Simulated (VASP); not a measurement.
A run of VASP 6.6.1:

Contents of INCAR:

```
SYSTEM = TaTe
PREC = Accurate
ENCUT = 500
EDIFF = 1E-7
ISMEAR = -1
SIGMA = 0.05
LREAL = .False.
LASPH = .True.
NELM = 120
ALGO = Normal
ISIF = 3
LWAVE = .False.
LCHARG = .False.
GGA = PS
IVDW = 12
IBRION = 2
NSW = 60
EDIFFG = -0.01
GGA_COMPAT = .False.
NELMIN = 4
```

File KPOINTS:

```
Automatic mesh
0
Gamma
  7 7 7
  0 0 0
```

Contents of POSCAR:

```
TaTe
1.0
    3.6169455900      0.0000000000      0.0000000000
    0.0000000000      3.6169455900      0.0000000000
    0.0000000000      0.0000000000      3.6169455900
Ta Te
1 1
Direct
    0.0000000000      0.0000000000      0.0000000000
    0.5000000000      0.5000000000      0.5000000000
```

Potentials or basis: VASP PAW PBE potentials, release 64 (Ta_pv, Te).

Launch:

```bash
$ cat potpaw_PBE.64/Ta_pv/POTCAR potpaw_PBE.64/Te/POTCAR > POTCAR
$ mpirun -np 1 vasp_std > vasp.out
```

Hardware: 1 thread of AMD EPYC 9R14 (Zen 4), with other jobs on the host.

Question: How long does it take, and how much memory?

Answer: It took 31 s on 1 thread of AMD EPYC 9R14 (Zen 4), on a shared host, peak memory 0.15 GiB. Counts: scf iterations 56, k points 20, ion steps 5.
